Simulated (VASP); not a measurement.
Wanted: the native input for a VASP 6.6.1 run.

```
Task                   : single point
Functional             : LDA
Potentials or basis    : VASP PAW LDA potentials, release 64 (Tc_pv, S)
Cutoff                 : 520 eV
k mesh                 : 6 × 6 × 4
Occupations            : gaussian, width 0.05 eV
Spin                   : collinear spin
Starting moments       : [3.0, 0.0, 0.0] μB
Hubbard terms          : Tc d U = 4.0 eV
Dipole correction      : no
Further INCAR settings : ALGO = Normal; EDIFF = 1e-06; NBANDS = 24
```

The structure of TcS2 lies in POSCAR:

```
TcS2
1.0
    3.1416965400     -1.9259224700      0.0000000000
    3.1416965400      1.9259224700      0.0000000000
   -0.0030930400      0.0000000000      4.4304509300
Tc S
1 2
Direct
    0.0000000000      0.0000000000      0.0000000000
    0.6879000000      0.6879000000      0.2889000000
    0.3121000000      0.3121000000      0.7111000000
```

One way to write it, as run:

INCAR

```
SYSTEM = TcS2
ALGO = Normal
EDIFF = 1E-6
ENCUT = 520
ISIF = 2
ISMEAR = 0
ISPIN = 2
LASPH = .True.
LCHARG = .True.
LDAU = .True.
LDAUJ = 0 0
LDAUL = 2 -1
LDAUPRINT = 1
LDAUTYPE = 2
LDAUU = 4 0
LELF = .True.
LMAXMIX = 4
LORBIT = 11
LREAL = .False.
LVHAR = .True.
LWAVE = .False.
MAGMOM = 3 0 0
NBANDS = 24
NELM = 150
PREC = Accurate
SIGMA = 0.05
```

KPOINTS

```
k-points
0
Gamma
  6 6 4
  0 0 0
```

Potentials or basis: VASP PAW LDA potentials, release 64 (Tc_pv, S).

Launch:

```sh
$ cat potpaw_LDA.64/Tc_pv/POTCAR potpaw_LDA.64/S/POTCAR > POTCAR
$ mpirun -np 1 vasp_std > vasp.out
```

Results of the run:

The pressure is -4.6 GPa, the largest force is 1.598 eV/Å and the net moment is 2.79 μB per cell. The site moments are Tc +2.77; S -0.06 μB and the valence electrons inside the program's atomic spheres are Tc 11.63; S 3.66.

Caveat: the stress differs along the axes, from -15 to 5 GPa; forces of over 1 eV/Å act on the atoms, so gaps and moduli don't describe the material at rest.

It took 60 s on 1 thread of Intel(R) Xeon(R) Platinum 8488C (Sapphire Rapids), with other jobs on the host, peak memory 0.22 GiB.
